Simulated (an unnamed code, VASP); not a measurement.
One calculation of FePt, two programs

```xyz
2
Lattice="2.7342 0.0000 0.0000 0.0000 2.7342 0.0000 0.0000 0.0000 3.7533" Properties=species:S:1:pos:R:3 pbc="T T T"
Fe    1.3671    1.3671    1.8966
Pt    0.0000    0.0000    0.0000
```

Alike in both runs: task single point; functional PBE; k mesh 12 × 12 × 10; occupations gaussian, width 0.05 eV; collinear spin.

|  | VASP | unnamed code |
| --- | --- | --- |
| version | VASP 6.6.1 | unnamed code |
| potentials or method | VASP PAW PBE potentials, release 64 (Fe, Pt) | scalar-relativistic, plane waves, PAW |
| plane-wave cutoff (eV) | 520 | 420 |
| valence electrons in the cell | 18 | 34 |

The unnamed code gave:

- gap on the k mesh at the Fermi level (eV): none
- pressure (GPa): 0.0
- traceless stress, the component that is largest in VASP (GPa): 0.00
- rms of the force components (eV/Å): 0.096
- net moment per atom (μB): 1.66
- size of the moment on the site where the two differ most (μB): 0.40

Question: Estimate VASP's values.

Answer: gap on the k mesh at the Fermi level (eV): none; pressure (GPa): -0.4; traceless stress, the component that is largest in VASP (GPa): 0.11; rms of the force components (eV/Å): 0.094; net moment per atom (μB): 1.66; size of the moment on the site where the two differ most (μB): 0.34.

Site moments also hang on the region over which each program counts them. Atom by atom the forces differ by 0.001 eV/Å (rms over components). A gap of «none» marks a metal or a gap that the smearing closes. VASP's potentials hold 18 valence electrons a cell and the unnamed code's 34, so a difference there can come from the potentials and not from the codes.

Neither program's run includes spin-orbit coupling.

How long it took:

|  | VASP | unnamed code |
| --- | --- | --- |
| wall time | not given | 8 s |
| run on | 1 core | 4 threads |
| processor | Intel Xeon 6975P-C (Granite Rapids) | Arm Neoverse V1 |
| launch command | `mpirun -np 1 vasp_std > vasp.out` | `dft run input.yaml --threads 4 --pin off --max-ram 7168MiB --backend cpu --events-out ev --progress --plain --runs-dir out` |

Each run was timed once on a shared host, so it is rough. A time includes anything else that the run computed. The unnamed code was a development build. These times show the scale of the cost.
